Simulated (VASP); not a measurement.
Input of a VASP 6.6.1 run:

File INCAR:

```
PREC = Accurate
ENCUT = 520
EDIFF = 1E-6
ISMEAR = 0
SIGMA = 0.05
LREAL = False
LASPH = True
NELM = 80
ALGO = Normal
ISIF = 2
LWAVE = False
LCHARG = False
NBANDS = 33
```

KPOINTS

```
Automatic mesh
0
Gamma
  8 8 10
```

File POSCAR:

```
TiO2
1.0
    4.5810520122      0.0000000000      0.0000000000
    0.0000000000      4.5810520122      0.0000000000
    0.0000000000      0.0000000000      3.1838311485
Ti O
2 4
Direct
    0.0000000000      0.0000000000      0.0000000000
    0.5000000000      0.5000000000      0.5000000000
    0.3039457556      0.3039457556      0.0000000000
    0.1960542444      0.8039457556      0.5000000000
    0.6960542444      0.6960542444      0.0000000000
    0.8039457556      0.1960542444      0.5000000000
```

Potentials or basis: VASP PAW LDA potentials, release 64 (Ti_sv, O).

Command:

```console
$ cat potpaw_LDA.64/Ti_sv/POTCAR potpaw_LDA.64/O/POTCAR > POTCAR
$ mpirun -np 1 vasp_std > vasp.out
```

**Question.** What does it give for the largest force?

**Answer.** 0.191 eV/Å.

**Question.** What does it give for the band gap on the k mesh?

**Answer.** 1.54 eV.

Stress tensor (GPa, compression positive):
```
-15.49   0.00   0.00
  0.00 -15.49   0.00
  0.00   0.00 -36.20
```

Caveat: the stress differs along the axes, from -36 to -15 GPa. A k mesh can miss the band edges.

Timing: the LDA single point behind this (6 atoms in its input) needed 74 s on one MPI rank of Intel Xeon 6975P-C (Granite Rapids). The host was shared with other jobs, which can slow a run.
